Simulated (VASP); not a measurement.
Set up this calculation in VASP 6.6.1, as the native input.

```yaml
Task: single point
Functional: PBEsol
Potentials_or_basis: VASP PAW PBE potentials, release 64 (Yb)
Cutoff: 520 eV
k_mesh: 8 × 8 × 4
Occupations: fermi-dirac, width 0.05 eV
Spin: collinear spin, ferromagnetic start
Starting_moments: "[1.0, 1.0] μB"
Dipole_correction: no
Further_INCAR_settings: ALGO = Normal; EDIFF = 1e-06; NBANDS = 35
```

The structure of Yb lies in POSCAR:

```
Yb
1.0
    3.9055954508      0.0000000000      0.0000000000
   -1.9527977254      3.3823448773      0.0000000000
    0.0000000000      0.0000000000      6.4281919610
Yb
2
Direct
    0.6666666667      0.3333333333      0.7500000000
    0.3333333333      0.6666666667      0.2500000000
```

This isn't the form of Yb at room conditions, which is fcc.

One way to write it, as run:

INCAR

```
ALGO     = Normal         # electronic algorithm
EDIFF    = 1E-6           # SCF threshold, eV
ENCUT    = 520            # plane-wave cutoff, eV
GGA      = PS             # functional
ISIF     = 2              # what is computed and relaxed
ISMEAR   = -1             # smearing method
ISPIN    = 2              # spin polarisation
LASPH    = True           # aspherical terms in the spheres
LCHARG   = False          # write CHGCAR
LMAXMIX  = 6              # l up to which the mixer works
LORBIT   = 11             # projections on sites
LREAL    = False          # projectors in reciprocal space
LWAVE    = False          # write WAVECAR
MAGMOM   = 1 1            # initial moments
NBANDS   = 35             # bands
NELM     = 150            # most SCF steps
PREC     = Accurate       # precision mode
SIGMA    = 0.05           # smearing width, eV
```

KPOINTS

```
k-points
0
Gamma
  8 8 4
```

Potentials or basis: VASP PAW PBE potentials, release 64 (Yb).

Launch:

```console
$ cat potpaw_PBE.64/Yb/POTCAR > POTCAR
$ mpirun -np 1 vasp_std > vasp.out
```

Results of the run:

```json
{
  "Pressure": "-5.1 GPa",
  "Band gap on the k mesh": "zero (filled and empty bands overlap)",
  "Net moment": "0.00 μB per cell",
  "Valence electrons inside the program's atomic spheres": "Yb 22.04"
}
```

Caveat: the cell stands under tension; the PAW data sets were made with another functional, which shifts forces and pressure a little; spin-orbit coupling is left out, which moves the levels of the heavy elements.

It took 20 min on 1 thread of Intel(R) Xeon(R) Platinum 8259CL CPU @ 2.50GHz (Skylake/Cascade Lake) (shared host), peak memory 0.32 GiB.
